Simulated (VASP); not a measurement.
# InAuC4N4 (P-43m) in VASP: single point with PBE

Aim: the single point of InAuC4N4 with PBE.

Program: VASP 6.6.1. These are calculated values, not measurements. Logs are shortened: lines on timing, memory, paths and dates and some standing lists are left out, and cuts for length are marked.

## 1. The cell of the first run

It takes space group P-43m (No. 215, cubic). Conventional cell: a = 6.375 Å, b = 6.375 Å, c = 6.375 Å, α = 90.00°, β = 90.00°, γ = 90.00°. In (site symmetry -43m) has 4 C at 2.16 Å within 2.9 Å. Within 1.6 Å of C (site symmetry 3m) lie 1 N at 1.16 Å. Within 2.9 Å of Au (site symmetry -43m) lie 4 N at 2.20 Å. Within 1.6 Å of N (site symmetry 3m) lie 1 C at 1.16 Å.

## 2. Single point, PBE

INCAR reads:

```
SYSTEM = InAuC4N4
  PREC = Accurate
  ENCUT = 700
  EDIFF = 1E-6
  ISMEAR = 0
  SIGMA = 0.02
  LREAL = .FALSE.
  LASPH = .TRUE.
  NELM = 120
  ALGO = Normal
  ISIF = 2
  LWAVE = .FALSE.
  LCHARG = .TRUE.
  GGA = PE
  LELF = .TRUE.
  LVHAR = .TRUE.
  NBANDS = 45
  GGA_COMPAT = .FALSE.
```

KPOINTS reads:

```
regular mesh
0
G
  4 4 4
  0 0 0
```

POSCAR reads:

```
InAuC4N4
1.0
    6.3745584212      0.0000000000      0.0000000000
    0.0000000000      6.3745584212      0.0000000000
    0.0000000000      0.0000000000      6.3745584212
In C Au N
1 4 1 4
Direct
    0.0000000000      0.0000000000      0.0000000000
    0.1958398083      0.1958398083      0.1958398083
    0.1958398083      0.8041601917      0.8041601917
    0.8041601917      0.1958398083      0.8041601917
    0.8041601917      0.8041601917      0.1958398083
    0.5000000000      0.5000000000      0.5000000000
    0.3011265964      0.3011265964      0.3011265964
    0.3011265964      0.6988734036      0.6988734036
    0.6988734036      0.3011265964      0.6988734036
    0.6988734036      0.6988734036      0.3011265964
```

Potentials or basis: VASP PAW PBE potentials, release 64 (In_d, C, Au_sv_GW, N).

On the command line:

```sh
> cat potpaw_PBE.64/In_d/POTCAR potpaw_PBE.64/C/POTCAR potpaw_PBE.64/Au_sv_GW/POTCAR potpaw_PBE.64/N/POTCAR > POTCAR
> mpirun -np 1 vasp_std > vasp.out
```

OUTCAR:

```text
SYSTEM = InAuC4N4
   PREC = Accurate
   ENCUT = 700
   EDIFF = 1E-6
   ISMEAR = 0
   LREAL = .FALSE.
   LASPH = .TRUE.
   NELM = 120
   ISIF = 2
   GGA = PE

 ion  position               nearest neighbor table
   1  0.000  0.000  0.000-   2 2.16   3 2.16   4 2.16   5 2.16
   2  0.196  0.196  0.196-   7 1.16   1 2.16
   3  0.196  0.804  0.804-   8 1.16   1 2.16
   4  0.804  0.196  0.804-   9 1.16   1 2.16
   5  0.804  0.804  0.196-  10 1.16   1 2.16
   6  0.500  0.500  0.500-   7 2.20   8 2.20   9 2.20  10 2.20
   7  0.301  0.301  0.301-   2 1.16   6 2.20
   8  0.301  0.699  0.699-   3 1.16   6 2.20
   9  0.699  0.301  0.699-   4 1.16   6 2.20
  10  0.699  0.699  0.301-   5 1.16   6 2.20

  LATTYP: Found a simple cubic cell.
 ALAT       =     6.3745584212

  Lattice vectors:

 A1 = (   6.3745584212,   0.0000000000,   0.0000000000)
 A2 = (   0.0000000000,   6.3745584212,   0.0000000000)
 A3 = (   0.0000000000,   0.0000000000,   6.3745584212)

Analysis of symmetry for initial positions (statically):
=====================================================================
 Subroutine PRICEL returns:
 Original cell was already a primitive cell.

 Routine SETGRP: Setting up the symmetry group for a
 simple cubic supercell.

 Subroutine GETGRP returns: Found 24 space group operations
 (whereof 24 operations were pure point group operations)
 out of a pool of 48 trial point group operations.

The static configuration has the point symmetry T_d .

Analysis of symmetry for dynamics (positions and initial velocities):
=====================================================================
 Subroutine PRICEL returns:
 Original cell was already a primitive cell.

 Routine SETGRP: Setting up the symmetry group for a
 simple cubic supercell.

 Subroutine GETGRP returns: Found 24 space group operations
 (whereof 24 operations were pure point group operations)
 out of a pool of 48 trial point group operations.

The dynamic configuration has the point symmetry T_d .

 Subroutine INISYM returns: Found 24 space group operations
 (whereof 24 operations are pure point group operations),
 and found     1 'primitive' translations

----------------------------------------------------------------------------------------

                                     Primitive cell

[... 97 lines left out ...]
   ISIF   =      2    stress and relaxation
   ISYM   =      2    0-nonsym 1-usesym 2-fastsym
   POTIM  = 0.5000    time-step for ionic-motion
   TEBEG  =    0.0;   TEEND  =   0.0 temperature during run
   PSTRESS=    0.0 pullay stress
   NELECT =      68.0000    total number of electrons
   NUPDOWN=      -1.0000    fix difference up-down
   EMIN   =  10.00;   EMAX   =-10.00  energy-range for DOS
   EFERMI =   0.00;   METHOD = LEGACY
   ISMEAR =     0;   SIGMA  =   0.02  broadening in eV -4-tet -1-fermi 0-gaus
   EFERMI_NEDOS =   21; number of points for ismear=-14 and -15
   IALGO  =     38    algorithm
   IMIX   =      4    mixing-type and parameters
     AMIX     =   0.40;   BMIX     =  1.00
     AMIX_MAG =   1.60;   BMIX_MAG =  1.00
  volume/ion in A,a.u.               =      25.90       174.80
  Fermi-wavevector in a.u.,A,eV,Ry     =   1.048241  1.980888 14.950199  1.098809
  Thomas-Fermi vector in A             =   2.183154
   LORBIT       =      0    0 simple, 1 ext, 2 COOP (PROOUT), +10 PAW based schemes
   GGA     = PE    functional components
   LHFCALC =     F    Hartree Fock is set to
   AEXX    =    0.0000 exact exchange contribution
   IVDW    =     0    specifies the selected vdW correction
   LEPSILON=     F    determine dielectric tensor
   LRPA    =     F    only Hartree local field effects (RPA)
 non-spin polarized calculation
 Gauss-broadening in eV      SIGMA  =   0.02
  energy-cutoff  :      700.00
  volume of cell :      259.03
 maximum number of plane-waves:     11056
 NGX is ok and might be reduce to    56

 number of electron      67.9999995 magnetization

 Free energy of the ion-electron system (eV)
  ---------------------------------------------------
  ext. energy  EPLUGINS =         0.00000000
  ---------------------------------------------------
  free energy    TOTEN  =       -69.43877182 eV

  energy without entropy =      -69.43877182  energy(sigma->0) =      -69.43877182

 E-fermi :  -1.3282     XC(G=0):  -6.6046

 val. band max:       -1.5572815814   @ k =   0.5000   0.5000   0.0000
 cond. band min:       2.1357918413   @ k =   0.2500   0.2500   0.2500
 fundamental gap:      3.6930734227
 Fermi energy:        -1.3282350315

 k-point     1 :       0.0000    0.0000    0.0000
  band No.  band energies     occupation
      1    -104.6484      2.00000
      2     -56.0273      2.00000
      3     -56.0273      2.00000
      4     -56.0273      2.00000
      5     -18.8306      2.00000
      6     -18.7782      2.00000
[... 469 lines left out ...]
     44       4.5404      0.00000
     45       5.4245      0.00000

------------------------ aborting loop because EDIFF is reached ----------------------------------------

  FORCE on cell =-STRESS in cart. coord.  units (eV):
  Direction    XX          YY          ZZ          XY          YZ          ZX
  --------------------------------------------------------------------------------------
  -------------------------------------------------------------------------------------
  Total        0.3709314      0.3709314      0.3709314     -0.0000000     -0.0000000     -0.0000000
  in kB        2.2943194      2.2943194      2.2943194     -0.0000000     -0.0000000     -0.0000000
  external PRESSURE =       2.2943194 kB  Pullay stress =       0.0000000 kB

 VOLUME and BASIS-vectors are now :
 -----------------------------------------------------------------------------
  energy-cutoff  :      700.00
  volume of cell :      259.03
      direct lattice vectors                 reciprocal lattice vectors
     6.374558421  0.000000000  0.000000000     0.156873611  0.000000000  0.000000000
     0.000000000  6.374558421  0.000000000     0.000000000  0.156873611  0.000000000
     0.000000000  0.000000000  6.374558421     0.000000000  0.000000000  0.156873611

 POSITION                                       TOTAL-FORCE (eV/Angst)
 -----------------------------------------------------------------------------------
      0.00000      0.00000      0.00000         0.000000      0.000000      0.000000
      1.24839      1.24839      1.24839        -0.232952     -0.232952     -0.232952
      1.24839      5.12617      5.12617        -0.232952      0.232952      0.232952
      5.12617      1.24839      5.12617         0.232952     -0.232952      0.232952
      5.12617      5.12617      1.24839         0.232952      0.232952     -0.232952
      3.18728      3.18728      3.18728         0.000000      0.000000     -0.000000
      1.91955      1.91955      1.91955         0.222975      0.222975      0.222975
      1.91955      4.45501      4.45501         0.222975     -0.222975     -0.222975
      4.45501      1.91955      4.45501        -0.222975      0.222975     -0.222975
      4.45501      4.45501      1.91955        -0.222975     -0.222975      0.222975
 -----------------------------------------------------------------------------------
    total drift:                                0.000000      0.000000      0.000000

  FREE ENERGIE OF THE ION-ELECTRON SYSTEM (eV)
  ---------------------------------------------------
  free  energy   TOTEN  =       -69.4387718224 eV

  energy  without entropy=      -69.4387718224  energy(sigma->0) =      -69.43877182
```

OSZICAR:

```text
N       E                     dE             d eps       ncg     rms          rms(c)
DAV:   1     0.988658204365E+03    0.98866E+03   -0.36101E+04  1036   0.181E+03
DAV:   2     0.826042653440E+02   -0.90605E+03   -0.86566E+03  1316   0.633E+02
DAV:   3    -0.708733958820E+02   -0.15348E+03   -0.15070E+03  1472   0.258E+02
DAV:   4    -0.817844342874E+02   -0.10911E+02   -0.10589E+02  1288   0.690E+01
DAV:   5    -0.827125428823E+02   -0.92811E+00   -0.89796E+00  1696   0.240E+01    0.261E+01
DAV:   6    -0.751551121953E+02    0.75574E+01   -0.16051E+02  1673   0.107E+02    0.770E+01
DAV:   7    -0.736362511242E+02    0.15189E+01   -0.13502E+01  1452   0.308E+01    0.431E+01
DAV:   8    -0.696368858089E+02    0.39994E+01   -0.91356E+00  1574   0.660E+01    0.706E+00
DAV:   9    -0.695070482806E+02    0.12984E+00   -0.41380E+00  1704   0.204E+01    0.350E+00
DAV:  10    -0.694485547421E+02    0.58494E-01   -0.25488E-01  1436   0.551E+00    0.147E+00
DAV:  11    -0.694386334635E+02    0.99213E-02   -0.51597E-02  1368   0.176E+00    0.563E-01
DAV:  12    -0.694386114883E+02    0.21975E-04   -0.48693E-03  1540   0.604E-01    0.541E-01
DAV:  13    -0.694390774695E+02   -0.46598E-03   -0.71172E-04  1524   0.254E-01    0.251E-01
DAV:  14    -0.694387490848E+02    0.32838E-03   -0.13162E-03  1680   0.555E-01    0.836E-02
DAV:  15    -0.694387724075E+02   -0.23323E-04   -0.20091E-04  1462   0.945E-02    0.597E-02
DAV:  16    -0.694387718279E+02    0.57954E-06   -0.10636E-05  1456   0.382E-02    0.289E-02
DAV:  17    -0.694387718224E+02    0.55834E-08   -0.23758E-06   938   0.204E-02
   1 F= -.69438772E+02 E0= -.69438772E+02  d E =-.120283E-59
```

stdout:

```text
POSCAR found type information on POSCAR InC AuN
 POSCAR found :  4 types and      10 ions
 scaLAPACK will be used
 LDA part: xc-table for (Slater+PW92), standard interpolation
 POSCAR, INCAR and KPOINTS ok, starting setup
 FFT: planning ... GRIDC
 FFT: planning ... GRID_SOFT
 FFT: planning ... GRID
 WAVECAR not read
 entering main loop
```

Run time: 4.3 min. Hardware: 1 thread of Intel Xeon Platinum 8259CL at 2.50GHz (Skylake/Cascade Lake), shared host; peak memory 0.55 GiB.

What came out:

* Free energy: -69.4388 eV
* Pressure: 0.2 GPa
* Largest force: 0.403 eV/Å
* Band gap on the k mesh: 3.69 eV (least direct gap 3.72 eV)

Forces on the atoms (eV/Å):
```
In   0.000  0.000  0.000
C   -0.233 -0.233 -0.233
C   -0.233  0.233  0.233
C    0.233 -0.233  0.233
C    0.233  0.233 -0.233
Au   0.000  0.000  0.000
N    0.223  0.223  0.223
N    0.223 -0.223 -0.223
N   -0.223  0.223 -0.223
N   -0.223 -0.223  0.223
```

Caveat: spin-orbit coupling is left out, which moves the levels of the heavy elements. A k mesh can miss the band edges.
